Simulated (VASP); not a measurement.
# LuH2 (Fm-3m) in VASP: single point with LDA

Aim: the single point of LuH2 with LDA.

Everything below comes from runs of VASP 6.6.1. Logs are shortened: lines on timing, memory, paths and dates and some standing lists are left out, and cuts for length are marked.

## (1) The cell of the first run

The structure is cubic, space group Fm-3m (No. 225). Conventional cell: a = 4.910 Å, b = 4.910 Å, c = 4.910 Å, α = 90.00°, β = 90.00°, γ = 90.00°. Lu (site symmetry m-3m) has 8 H at 2.13 Å within 2.8 Å. Within 2.8 Å of H (site symmetry -43m) lie 4 Lu at 2.13 Å and 6 H at 2.46 Å.

## (2) Single point, LDA

INCAR

```
SYSTEM = LuH2
PREC     = Accurate       ! precision mode
ENCUT    = 520            ! plane-wave cutoff, eV
EDIFF    = 1E-7           ! SCF threshold, eV
ISMEAR   = 0              ! smearing method
SIGMA    = 0.1            ! smearing width, eV
LREAL    = .False.        ! projectors in reciprocal space
LASPH    = .True.         ! aspherical terms in the spheres
NELM     = 60             ! most SCF steps
ALGO     = Normal         ! electronic algorithm
ISIF     = 2              ! what is computed and relaxed
LWAVE    = .False.        ! write WAVECAR
LCHARG   = .False.        ! write CHGCAR
GGA      = CA             ! functional
NBANDS   = 20             ! bands
```

KPOINTS

```
Automatic mesh
0
Gamma
  8 8 8
  0 0 0
```

POSCAR

```
LuH2
1.0
    0.0000000000      2.4551651796      2.4551651796
    2.4551651796      0.0000000000      2.4551651796
    2.4551651796      2.4551651796      0.0000000000
Lu H
1 2
Direct
    0.0000000000      0.0000000000      0.0000000000
    0.2500000000      0.2500000000      0.2500000000
    0.7500000000      0.7500000000      0.7500000000
```

Potentials or basis: VASP PAW PBE potentials, release 64 (Lu, H).

On the command line:

```bash
$ cat potpaw_PBE.64/Lu/POTCAR potpaw_PBE.64/H/POTCAR > POTCAR
$ mpirun -np 1 vasp_std > vasp.out
```

OUTCAR:

```text
SYSTEM = LuH2
   PREC = Accurate
   ENCUT = 520
   EDIFF = 1E-7
   ISMEAR = 0
   LREAL = .False.
   LASPH = .True.
   NELM = 60
   ISIF = 2
   GGA = CA

 ion  position               nearest neighbor table
   1  0.000  0.000  0.000-   3 2.13   3 2.13   3 2.13   2 2.13   3 2.13   2 2.13   2 2.13   2 2.13

   2  0.250  0.250  0.250-   1 2.13   1 2.13   1 2.13   1 2.13
   3  0.750  0.750  0.750-   1 2.13   1 2.13   1 2.13   1 2.13

  LATTYP: Found a face centered cubic cell.
 ALAT       =     4.9103303592

  Lattice vectors:

 A1 = (   0.0000000000,   2.4551651796,   2.4551651796)
 A2 = (   2.4551651796,   0.0000000000,   2.4551651796)
 A3 = (   2.4551651796,   2.4551651796,   0.0000000000)

Analysis of symmetry for initial positions (statically):
=====================================================================
 Subroutine PRICEL returns:
 Original cell was already a primitive cell.

 Routine SETGRP: Setting up the symmetry group for a
 face centered cubic supercell.

 Subroutine GETGRP returns: Found 48 space group operations
 (whereof 48 operations were pure point group operations)
 out of a pool of 48 trial point group operations.

The static configuration has the point symmetry O_h .

Analysis of symmetry for dynamics (positions and initial velocities):
=====================================================================
 Subroutine PRICEL returns:
 Original cell was already a primitive cell.

 Routine SETGRP: Setting up the symmetry group for a
 face centered cubic supercell.

 Subroutine GETGRP returns: Found 48 space group operations
 (whereof 48 operations were pure point group operations)
 out of a pool of 48 trial point group operations.

The dynamic configuration has the point symmetry O_h .

 Subroutine INISYM returns: Found 48 space group operations
 (whereof 48 operations are pure point group operations),
 and found     1 'primitive' translations

----------------------------------------------------------------------------------------

                                     Primitive cell

  volume of cell :      29.5987

  direct lattice vectors                    reciprocal lattice vectors
     0.000000000  2.455165180  2.455165180    -0.203652285  0.203652285  0.203652285
     2.455165180  0.000000000  2.455165180     0.203652285 -0.203652285  0.203652285
     2.455165180  2.455165180  0.000000000     0.203652285  0.203652285 -0.203652285

  length of vectors
     3.472127895  3.472127895  3.472127895     0.352736105  0.352736105  0.352736105

  position of ions in fractional coordinates (direct lattice)
     0.000000000  0.000000000  0.000000000
     0.250000000  0.250000000  0.250000000
     0.750000000  0.750000000  0.750000000

  ion indices of the primitive-cell ions
   primitive index   ion index
                 1           1
                 2           2
                 3           3

----------------------------------------------------------------------------------------

 KPOINTS: Automatic mesh

Automatic generation of k-mesh.
 Grid dimensions read from file:
 generate k-points for:    8    8    8

 Generating k-lattice:

  Cartesian coordinates                     Fractional coordinates (reciprocal lattice)
    -0.025456536  0.025456536  0.025456536     0.125000000  0.000000000  0.000000000
     0.025456536 -0.025456536  0.025456536     0.000000000  0.125000000  0.000000000
     0.025456536  0.025456536 -0.025456536     0.000000000  0.000000000  0.125000000

  Length of vectors
     0.044092013  0.044092013  0.044092013

  Shift w.r.t. Gamma in fractional coordinates (k-lattice)
     0.000000000  0.000000000  0.000000000

 Subroutine IBZKPT returns following result:
 ===========================================

 Found     29 irreducible k-points:

 Following reciprocal coordinates:
            Coordinates               Weight
  0.000000  0.000000  0.000000      1.000000
  0.125000  0.000000  0.000000      8.000000
  0.250000  0.000000  0.000000      8.000000
  0.375000  0.000000  0.000000      8.000000
  0.500000  0.000000  0.000000      4.000000
  0.125000  0.125000  0.000000      6.000000
[... 16 lines left out ...]
  0.500000  0.250000  0.125000     48.000000
 -0.375000  0.250000  0.125000     24.000000
 [... further k-points ...]
   k-points           NKPTS =     29   k-points in BZ     NKDIM =     29   number of bands    NBANDS=     20
   number of dos      NEDOS =    301   number of ions     NIONS =      3
   total plane-waves  NPLWV =  21952
   dimension x,y,z NGX =    28 NGY =   28 NGZ =   28
   dimension x,y,z NGXF=    56 NGYF=   56 NGZF=   56
   ions per type =               1   2
   NGX,Y,Z   is equivalent  to a cutoff of  13.41, 13.41, 13.41 a.u.
   NGXF,Y,Z  is equivalent  to a cutoff of  26.81, 26.81, 26.81 a.u.
 SYSTEM =  LuH2
   PREC   = accura    normal or accurate (medium, high low for compatibility)
   ISTART =      0    job   : 0-new  1-cont  2-samecut
   ICHARG =      2    charge: 1-file 2-atom 10-const
   ISPIN  =      1    spin polarized calculation?
   LNONCOLLINEAR =      F non collinear calculations
   LSORBIT =      F    spin-orbit coupling
   LASPH  =      T    aspherical Exc in radial PAW
   ENCUT  =  520.0 eV  38.22 Ry    6.18 a.u.   6.46  6.46  6.46*2*pi/ulx,y,z
   NELM   =     60;   NELMIN=  2; NELMDL= -5     # of ELM steps
   EDIFF  = 0.1E-06   stopping-criterion for ELM
   LREAL  =      F    real-space projection
   EDIFFG = 0.1E-05   stopping-criterion for IOM
   NSW    =      0    number of steps for IOM
   IBRION =     -1    ionic relax: 0-MD 1-quasi-New 2-CG
   NFREE  =      0    steps in history (QN), initial steepest desc. (CG)
   ISIF   =      2    stress and relaxation
   ISYM   =      2    0-nonsym 1-usesym 2-fastsym
   POTIM  = 0.5000    time-step for ionic-motion
   TEBEG  =    0.0;   TEEND  =   0.0 temperature during run
   PSTRESS=    0.0 pullay stress
   NELECT =      27.0000    total number of electrons
   NUPDOWN=      -1.0000    fix difference up-down
   EMIN   =  10.00;   EMAX   =-10.00  energy-range for DOS
   EFERMI =   0.00;   METHOD = LEGACY
   ISMEAR =     0;   SIGMA  =   0.10  broadening in eV -4-tet -1-fermi 0-gaus
   EFERMI_NEDOS =   21; number of points for ismear=-14 and -15
   IALGO  =     38    algorithm
   IMIX   =      4    mixing-type and parameters
     AMIX     =   0.40;   BMIX     =  1.00
     AMIX_MAG =   1.60;   BMIX_MAG =  1.00
  volume/ion in A,a.u.               =       9.87        66.58
  Fermi-wavevector in a.u.,A,eV,Ry     =   1.587713  3.000343 34.298015  2.520833
  Thomas-Fermi vector in A             =   2.686828
   LORBIT       =      0    0 simple, 1 ext, 2 COOP (PROOUT), +10 PAW based schemes
   GGA     = CA    functional components
   LHFCALC =     F    Hartree Fock is set to
   AEXX    =    0.0000 exact exchange contribution
   IVDW    =     0    specifies the selected vdW correction
   LEPSILON=     F    determine dielectric tensor
   LRPA    =     F    only Hartree local field effects (RPA)
 non-spin polarized calculation
 Gauss-broadening in eV      SIGMA  =   0.10
  energy-cutoff  :      520.00
  volume of cell :       29.60
 maximum number of plane-waves:       821
 NGX is ok and might be reduce to    28

 number of electron      26.9999999 magnetization

 Free energy of the ion-electron system (eV)
  ---------------------------------------------------
  ext. energy  EPLUGINS =         0.00000000
  ---------------------------------------------------
  free energy    TOTEN  =       -14.06125447 eV

  energy without entropy =      -14.05398238  energy(sigma->0) =      -14.05761843

 E-fermi :   2.6450     XC(G=0): -11.7574

 val. band max:        2.4754536282   @ k =   0.0000   0.0000   0.0000
 cond. band min:       2.6565522570   @ k =   0.3750   0.2500   0.0000
 fundamental gap:      0.1810986288
 Fermi energy:         2.6449781018

 k-point     1 :       0.0000    0.0000    0.0000
  band No.  band energies     occupation
      1     -52.9929      2.00000
      2     -23.6722      2.00000
      3     -23.6722      2.00000
      4     -23.6722      2.00000
      5      -6.8606      2.00000
      6      -2.5153      2.00000
[... 12 lines left out ...]
     19      13.3805      0.00000
     20      15.5558      0.00000

 k-point     2 :       0.1250    0.0000    0.0000
  band No.  band energies     occupation
      1     -52.9882      2.00000
      2     -23.7635      2.00000
      3     -23.6831      2.00000
      4     -23.6831      2.00000
      5      -6.4669      2.00000
      6      -2.5228      2.00000
[... 12 lines left out ...]
     19      11.9915      0.00000
     20      16.4682      0.00000

 k-point     3 :       0.2500    0.0000    0.0000
  band No.  band energies     occupation
      1     -52.9767      2.00000
      2     -23.9762      2.00000
      3     -23.7092      2.00000
      4     -23.7092      2.00000
      5      -5.4721      2.00000
      6      -2.5360      2.00000
[... 12 lines left out ...]
     19      11.3268      0.00000
     20      14.2387      0.00000

 k-point     4 :       0.3750    0.0000    0.0000
  band No.  band energies     occupation
      1     -52.9651      2.00000
      2     -24.1788      2.00000
      3     -23.7351      2.00000
      4     -23.7351      2.00000
      5      -4.4853      2.00000
      6      -2.5062      2.00000
[... 12 lines left out ...]
     19      11.0326      0.00000
     20      13.4075      0.00000

 k-point     5 :       0.5000    0.0000    0.0000
  band No.  band energies     occupation
      1     -52.9604      2.00000
      2     -24.2601      2.00000
      3     -23.7458      2.00000
      4     -23.7458      2.00000
      5      -4.1541      2.00000
      6      -2.4630      2.00000
[... 12 lines left out ...]
     19       9.6984      0.00000
     20      14.5860      0.00000
[... 353 lines left out ...]
      6      -2.4059      2.00000
[... 12 lines left out ...]
     19       9.7324      0.00000
     20      10.5592      0.00000

 k-point    22 :       0.3750    0.2500    0.1250
  band No.  band energies     occupation
      1     -52.9681      2.00000
      2     -24.0309      2.00000
      3     -23.8138      2.00000
      4     -23.7436      2.00000
      5      -4.5750      2.00000
      6      -2.5666      2.00000
[... 12 lines left out ...]
     19      11.7459      0.00000
     20      12.8107      0.00000

 k-point    23 :       0.5000    0.2500    0.1250
  band No.  band energies     occupation
      1     -52.9588      2.00000
      2     -24.1357      2.00000
      3     -23.8823      2.00000
      4     -23.7746      2.00000
      5      -3.6031      2.00000
      6      -2.5413      2.00000
[... 12 lines left out ...]
     19      11.4811      0.00000
     20      12.7341      0.00000

 k-point    24 :      -0.3750    0.2500    0.1250
  band No.  band energies     occupation
      1     -52.9550      2.00000
      2     -24.1791      2.00000
      3     -23.9061      2.00000
      4     -23.7909      2.00000
      5      -3.3057      2.00000
      6      -2.4751      2.00000
[... 12 lines left out ...]
     19      11.4078      0.00000
     20      12.8606      0.00000

 [... further k-points ...]
[... 5 lines left out ...]
  --------------------------------------------------------------------------------------
  -------------------------------------------------------------------------------------
  Total        0.1200082      0.1200082      0.1200082      0.0000000     -0.0000000      0.0000000
  in kB        6.4960520      6.4960520      6.4960520      0.0000000     -0.0000000      0.0000000
  external PRESSURE =       6.4960520 kB  Pullay stress =       0.0000000 kB

 VOLUME and BASIS-vectors are now :
 -----------------------------------------------------------------------------
  energy-cutoff  :      520.00
  volume of cell :       29.60
      direct lattice vectors                 reciprocal lattice vectors
     0.000000000  2.455165180  2.455165180    -0.203652285  0.203652285  0.203652285
     2.455165180  0.000000000  2.455165180     0.203652285 -0.203652285  0.203652285
     2.455165180  2.455165180  0.000000000     0.203652285  0.203652285 -0.203652285

 POSITION                                       TOTAL-FORCE (eV/Angst)
 -----------------------------------------------------------------------------------
      0.00000      0.00000      0.00000         0.000000      0.000000      0.000000
      1.22758      1.22758      1.22758        -0.000000     -0.000000     -0.000000
      3.68275      3.68275      3.68275        -0.000000      0.000000      0.000000
 -----------------------------------------------------------------------------------
    total drift:                               -0.000000      0.000000      0.000000

  FREE ENERGIE OF THE ION-ELECTRON SYSTEM (eV)
  ---------------------------------------------------
  free  energy   TOTEN  =       -14.0612544735 eV

  energy  without entropy=      -14.0539823769  energy(sigma->0) =      -14.05761843
```

It took 25 s on 1 thread of AMD EPYC (Zen 3), shared host; peak memory 0.13 GiB.

What came out:

- Free energy: -14.0613 eV
- Pressure: 0.6 GPa
- Band gap on the k mesh: zero (an odd number of electrons rules out a gap without spin polarisation)

Caveat: the PAW data sets were made with another functional, which shifts forces and pressure a little; spin-orbit coupling is left out, which moves the levels of the heavy elements; an odd number of electrons without spin polarisation forces a metal; a magnetic or distorted state may lie lower.

The gap in the log of VASP goes by the Fermi energy; the results here count the filled bands.